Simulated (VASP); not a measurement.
# Pd (Fm-3m) in VASP: notebook, part 2 of 2

VASP 6.6.1. The steps go on from the part before.

### 5 Elastic constants, PBEsol

File INCAR:

```
PREC = Accurate ; ENCUT = 500
EDIFF = 1E-8 ; ISMEAR = -1
SIGMA = 0.05 ; LREAL = False
LASPH = True ; NELM = 120
ALGO = Normal ; ISIF = 3
LWAVE = False ; LCHARG = True
GGA = PS ; IBRION = 6
NFREE = 2 ; POTIM = 0.015
NSW = 1 ; GGA_COMPAT = False
```

File KPOINTS:

```
Automatic mesh
0
Gamma
  10 10 10
```

File POSCAR:

```
Pd
1.0
    0.0000000000      1.9465000000      1.9465000000
    1.9465000000      0.0000000000      1.9465000000
    1.9465000000      1.9465000000      0.0000000000
Pd
1
Direct
    0.0000000000      0.0000000000      0.0000000000
```

Potentials or basis: VASP PAW PBE potentials, release 64 (Pd).

Started as:

```console
> cat potpaw_PBE.64/Pd/POTCAR > POTCAR
> mpirun -np 1 vasp_std > vasp.out
```

OUTCAR:

```text
PREC = Accurate
   ENCUT = 500
   EDIFF = 1E-8
   ISMEAR = -1
   LREAL = False
   LASPH = True
   NELM = 120
   ISIF = 3
   GGA = PS
   IBRION = 6
   NFREE = 2
   POTIM = 0.015
   NSW = 1

 ion  position               nearest neighbor table
   1  0.000  0.000  0.000-

  LATTYP: Found a face centered cubic cell.
 ALAT       =     3.8930000000

  Lattice vectors:

 A1 = (   0.0000000000,   1.9465000000,   1.9465000000)
 A2 = (   1.9465000000,   0.0000000000,   1.9465000000)
 A3 = (   1.9465000000,   1.9465000000,   0.0000000000)

Analysis of symmetry for initial positions (statically):
[... 33 lines left out ...]
                                     Primitive cell

  volume of cell :      14.7500

  direct lattice vectors                    reciprocal lattice vectors
     0.000000000  1.946500000  1.946500000    -0.256871307  0.256871307  0.256871307
     1.946500000  0.000000000  1.946500000     0.256871307 -0.256871307  0.256871307
     1.946500000  1.946500000  0.000000000     0.256871307  0.256871307 -0.256871307

  length of vectors
     2.752766699  2.752766699  2.752766699     0.444914156  0.444914156  0.444914156

  position of ions in fractional coordinates (direct lattice)
     0.000000000  0.000000000  0.000000000

  ion indices of the primitive-cell ions
   primitive index   ion index
                 1           1

----------------------------------------------------------------------------------------

 KPOINTS: Automatic mesh

Automatic generation of k-mesh.
 Grid dimensions read from file:
 generate k-points for:   10   10   10

 Generating k-lattice:

  Cartesian coordinates                     Fractional coordinates (reciprocal lattice)
    -0.025687131  0.025687131  0.025687131     0.100000000  0.000000000  0.000000000
     0.025687131 -0.025687131  0.025687131     0.000000000  0.100000000  0.000000000
     0.025687131  0.025687131 -0.025687131     0.000000000  0.000000000  0.100000000

  Length of vectors
     0.044491416  0.044491416  0.044491416

  Shift w.r.t. Gamma in fractional coordinates (k-lattice)
     0.000000000  0.000000000  0.000000000

 Subroutine IBZKPT returns following result:
 ===========================================

 Found     47 irreducible k-points:

 Following reciprocal coordinates:
            Coordinates               Weight
  0.000000  0.000000  0.000000      1.000000
  0.100000  0.000000  0.000000      8.000000
  0.200000  0.000000  0.000000      8.000000
[... 97 lines left out ...]
  -------------------------------------------------------------------------------------
  Total       -0.2792842     -0.2792842     -0.2792842      0.0000000      0.0000000      0.0000000
  in kB      -30.3363736    -30.3363736    -30.3363736      0.0000000      0.0000000      0.0000000
  external PRESSURE =     -30.3363736 kB  Pullay stress =       0.0000000 kB
[... 86 lines left out ...]
  FREE ENERGIE OF THE ION-ELECTRON SYSTEM (eV)
  ---------------------------------------------------
  free  energy   TOTEN  =        -5.9809271386 eV

  energy  without entropy=       -5.9664093586  energy(sigma->0) =       -5.97366825

[... ionic steps 4 to 12 ...]

--------------------------------------- Ionic step       13  -------------------------------------------

 number of electron       9.9999999 magnetization

------------------------ aborting loop because EDIFF is reached ----------------------------------------
[... 65 lines left out ...]
--------------------------------------- Ionic step       15  -------------------------------------------

 number of electron       9.9999999 magnetization

 Free energy of the ion-electron system (eV)
  ---------------------------------------------------
  ext. energy  EPLUGINS =         0.00000000
  ---------------------------------------------------
  free energy    TOTEN  =        -5.97917593 eV

  energy without entropy =       -5.96425294  energy(sigma->0) =       -5.97171444

 E-fermi :   9.6446     XC(G=0): -13.3789

 val. band max:        9.6276104486   @ k =  -0.4000   0.4000   0.0000
 cond. band min:       9.6712474123   @ k =   0.5000   0.2000   0.0000
 fundamental gap:      0.0436369637
 Fermi energy:         9.6445854006

 k-point     1 :       0.0000    0.0000    0.0000
  band No.  band energies     occupation
      1       2.3802      2.00000
      2       6.7741      2.00000
      3       6.7741      2.00000
      4       6.7741      2.00000
      5       8.4054      2.00000
      6       8.4054      2.00000
      7      26.7479      0.00000
      8      31.5159      0.00000
      9      31.5159      0.00000
[... 265 lines left out ...]
 k-point    24 :       0.4000    0.3000    0.0000
  band No.  band energies     occupation
      1       4.7603      2.00000
      2       5.0427      2.00000
      3       8.1650      2.00000
      4       8.6755      2.00000
      5       9.5446      1.76144
      6      10.6463      0.00000
      7      23.2235      0.00000
      8      24.8320      0.00000
      9      25.1518      0.00000

 [... further k-points ...]
[... 5 lines left out ...]
  --------------------------------------------------------------------------------------
  -------------------------------------------------------------------------------------
  Total       -0.2792552     -0.2792552     -0.2792552      0.0000000     -0.0000000      0.0000000
  in kB      -30.3332314    -30.3332314    -30.3332314      0.0000000     -0.0000000      0.0000000
  external PRESSURE =     -30.3332314 kB  Pullay stress =       0.0000000 kB
[... 16 lines left out ...]
  FREE ENERGIE OF THE ION-ELECTRON SYSTEM (eV)
  ---------------------------------------------------
  free  energy   TOTEN  =        -5.9791759347 eV

  energy  without entropy=       -5.9642529436  energy(sigma->0) =       -5.97171444

 INTERNAL STRAIN TENSORS FROM STRAINED CELLS
 ============================================

 INTERNAL STRAIN TENSOR FOR ION    1 for displacements in x,y,z  (eV/Angst):
          X           Y           Z          XY          YZ          ZX
  --------------------------------------------------------------------------------
  x    -0.00000    -0.00000     0.00000     0.00000     0.00000     0.00000
  y     0.00000     0.00000    -0.00000     0.00000     0.00000     0.00000
  z     0.00000     0.00000     0.00000     0.00000    -0.00000     0.00000

 INTERNAL STRAIN TENSORS FROM DISPLACED ATOMS
 ============================================

 INTERNAL STRAIN TENSOR FOR ION    1 for displacements in x,y,z  (eV/Angst):
          X           Y           Z          XY          YZ          ZX
  --------------------------------------------------------------------------------
  x     0.00000     0.00000     0.00000     0.00000     0.00000     0.00000
  y     0.00000     0.00000     0.00000     0.00000     0.00000     0.00000
  z     0.00000     0.00000     0.00000     0.00000     0.00000     0.00000

 Eigenvectors and eigenvalues of the dynamical matrix
 ----------------------------------------------------

   1 f/i=    0.000000 THz     0.000000 2PiTHz    0.000000 cm-1     0.000000 meV
             X         Y         Z           dx          dy          dz
      0.000000  0.000000  0.000000    -0.883634    0.468178    0.000000

   2 f/i=    0.000000 THz     0.000000 2PiTHz    0.000000 cm-1     0.000000 meV
             X         Y         Z           dx          dy          dz
      0.000000  0.000000  0.000000     0.000000    0.000000    1.000000

   3 f/i=    0.000000 THz     0.000000 2PiTHz    0.000000 cm-1     0.000000 meV
             X         Y         Z           dx          dy          dz
      0.000000  0.000000  0.000000    -0.468178   -0.883634    0.000000

--------------------------------------------------------------------------------------------------------

 ELASTIC MODULI CONTR FROM IONIC RELAXATION (kBar)
 Direction    XX          YY          ZZ          XY          YZ          ZX
 --------------------------------------------------------------------------------
 XX           0.0000      0.0000      0.0000      0.0000      0.0000      0.0000
 YY           0.0000      0.0000      0.0000      0.0000      0.0000      0.0000
 ZZ           0.0000      0.0000      0.0000      0.0000      0.0000      0.0000
 XY           0.0000      0.0000      0.0000      0.0000      0.0000      0.0000
 YZ           0.0000      0.0000      0.0000      0.0000      0.0000      0.0000
 ZX           0.0000      0.0000      0.0000      0.0000      0.0000      0.0000
 --------------------------------------------------------------------------------

 TOTAL ELASTIC MODULI (kBar)
 Direction    XX          YY          ZZ          XY          YZ          ZX
 --------------------------------------------------------------------------------
 XX        2328.0609   1699.5236   1699.5236     -0.0000      0.0000     -0.0000
 YY        1699.5236   2328.0609   1699.5236      0.0000      0.0000      0.0000
 ZZ        1699.5236   1699.5236   2328.0609      0.0000      0.0000     -0.0000
 XY          -0.0000      0.0000      0.0000    795.0259      0.0000     -0.0000
 YZ           0.0000      0.0000      0.0000      0.0000    795.0259      0.0000
 ZX          -0.0000      0.0000     -0.0000     -0.0000      0.0000    795.0259
 --------------------------------------------------------------------------------
```

stdout:

```text
POSCAR found type information on POSCAR Pd
 POSCAR found :  1 types and       1 ions
 scaLAPACK will be used
 -----------------------------------------------------------------------------
|                                                                             |
|                                                                             |
|     You enforced a specific xc type in the INCAR file but a different       |
|     I HOPE YOU KNOW WHAT YOU ARE DOING!                                     |
|                                                                             |
 -----------------------------------------------------------------------------

 LDA part: xc-table for (Slater+PW92), standard interpolation
 POSCAR, INCAR and KPOINTS ok, starting setup
 FFT: planning ... GRIDC
 FFT: planning ... GRID_SOFT
 FFT: planning ... GRID
 WAVECAR not read
 entering main loop
 Found     1 degrees of freedom:
 Adding 6 more for cell shape distortion
 Finite differences POTIM= 0.01500 DOF=   7
 bond charge predicted
 Finite differences progress:
 bond charge predicted
 Finite differences progress:
 bond charge predicted
 Finite differences progress:
 bond charge predicted
 Finite differences progress:
 bond charge predicted
 Finite differences progress:
 bond charge predicted
 Finite differences progress:
 bond charge predicted
 Finite differences progress:
 bond charge predicted
 Finite differences progress:
 bond charge predicted
 Finite differences progress:
 bond charge predicted
 Finite differences progress:
 bond charge predicted
 Finite differences progress:
 bond charge predicted
 Finite differences progress:
 bond charge predicted
 Finite differences progress:
 bond charge predicted
 Finite differences progress:
```

Wall time 4.1 min (1 thread of Intel Xeon 8259CL, shared host); peak memory 0.2 GiB.

Results:

```yaml
Elastic_constants_C11_C12_C44: 230, 167, 80 GPa
Voigt_bulk_modulus: 188 GPa
```

Elastic tensor in Voigt notation (GPa, in the Cartesian axes of the cell as first typed):
```
230 167 167   0   0   0
167 230 167   0   0   0
167 167 230   0   0   0
  0   0   0  80   0   0
  0   0   0   0  80   0
  0   0   0   0   0  80
```

Clamped-ion elastic tensor (GPa):
```
230 167 167   0   0   0
167 230 167   0   0   0
167 167 230   0   0   0
  0   0   0  80   0   0
  0   0   0   0  80   0
  0   0   0   0   0  80
```

Pressure term: the cell is under a tension of 3.0 GPa (a pressure of −3.0 GPa), the mean of the first three numbers on the first "in kB" line of OUTCAR. With IBRION = 6, VASP's tables follow a convention in which the nine constants of the upper-left block (C11, C12, …, C33) lack the cell's pressure, while stability, moduli and sound speeds follow from the slopes of stress against strain, which include it. So 3.0 GPa was taken from those nine, and the others, such as C44, are unchanged. That makes C11 230 GPa in place of 233, and the Voigt bulk modulus 188 GPa in place of 191. The table in the OUTCAR excerpt is as VASP printed it.

Caveat: the cell is under stress, which shifts elastic constants; the PAW data sets were made with another functional, which shifts forces and pressure a little.

### 6 Vibrations by perturbation theory, LDA

File INCAR:

```
PREC = Accurate
ENCUT = 500
EDIFF = 1E-8
ISMEAR = -1
SIGMA = 0.05
LREAL = False
LASPH = True
NELM = 120
ALGO = Normal
ISIF = 2
LWAVE = False
LCHARG = False
IBRION = 8
NSW = 1
GGA_COMPAT = False
```

KPOINTS is that of step 5.

POSCAR is that of step 5.

Potentials or basis: VASP PAW LDA potentials, release 64 (Pd).

Started as:

```console
> cat potpaw_LDA.64/Pd/POTCAR > POTCAR
> mpirun -np 1 vasp_std > vasp.out
```

OUTCAR:

```text
PREC = Accurate
   ENCUT = 500
   EDIFF = 1E-8
   ISMEAR = -1
   LREAL = False
   LASPH = True
   NELM = 120
   ISIF = 2
   IBRION = 8
   NSW = 1

 ion  position               nearest neighbor table
   1  0.000  0.000  0.000-

  LATTYP: Found a face centered cubic cell.
 ALAT       =     3.8930000000

  Lattice vectors:

 A1 = (   0.0000000000,   1.9465000000,   1.9465000000)
 A2 = (   1.9465000000,   0.0000000000,   1.9465000000)
 A3 = (   1.9465000000,   1.9465000000,   0.0000000000)

Analysis of symmetry for initial positions (statically):
[... 525 lines left out ...]
  y     0.00000     0.00000     0.00000     0.00000     0.00000     0.00000
  z     0.00000     0.00000     0.00000     0.00000     0.00000     0.00000

 SECOND DERIVATIVES (NOT SYMMETRIZED)
 ------------------------------------
               1X          1Y          1Z
  1X     0.009016    0.000000    0.000000
  1Y     0.000000    0.009016    0.000000
  1Z     0.000000    0.000000    0.009016

 Eigenvectors and eigenvalues of the dynamical matrix
 ----------------------------------------------------

   1 f/i=    0.143896 THz     0.904126 2PiTHz    4.799857 cm-1     0.595106 meV
             X         Y         Z           dx          dy          dz
      0.000000  0.000000  0.000000     1.000000    0.000000    0.000000

   2 f/i=    0.143896 THz     0.904126 2PiTHz    4.799857 cm-1     0.595106 meV
             X         Y         Z           dx          dy          dz
      0.000000  0.000000  0.000000     0.000000    1.000000    0.000000

   3 f/i=    0.143896 THz     0.904126 2PiTHz    4.799857 cm-1     0.595106 meV
             X         Y         Z           dx          dy          dz
      0.000000  0.000000  0.000000     0.000000    0.000000    1.000000

--------------------------------------------------------------------------------------------------------

 ELASTIC MODULI CONTR FROM IONIC RELAXATION (kBar)
 Direction    XX          YY          ZZ          XY          YZ          ZX
 --------------------------------------------------------------------------------
 XX           0.0000      0.0000      0.0000      0.0000      0.0000      0.0000
 YY           0.0000      0.0000      0.0000      0.0000      0.0000      0.0000
 ZZ           0.0000      0.0000      0.0000      0.0000      0.0000      0.0000
 XY           0.0000      0.0000      0.0000      0.0000      0.0000      0.0000
 YZ           0.0000      0.0000      0.0000      0.0000      0.0000      0.0000
 ZX           0.0000      0.0000      0.0000      0.0000      0.0000      0.0000
 --------------------------------------------------------------------------------
```

stdout:

```text
POSCAR found type information on POSCAR Pd
 POSCAR found :  1 types and       1 ions
 scaLAPACK will be used
 LDA part: xc-table for (Slater(with rela. corr.)+CA(PZ))
 , standard interpolation
 POSCAR, INCAR and KPOINTS ok, starting setup
 FFT: planning ... GRIDC
 FFT: planning ... GRID_SOFT
 FFT: planning ... GRID
 WAVECAR not read
 entering main loop
 Linear response reoptimize wavefunctions to high precision
 Linear response DOF=           1
 Linear response progress:
 first order change of Fermi-energy  -0.38200E-03
 force on displaced ion       1 direction 1 :   0.009   0.000   0.000
 Linear response finished
```

Wall time 18 s (1 thread of Intel Xeon Platinum 8488C (Sapphire Rapids), shared host); peak memory 0.14 GiB.
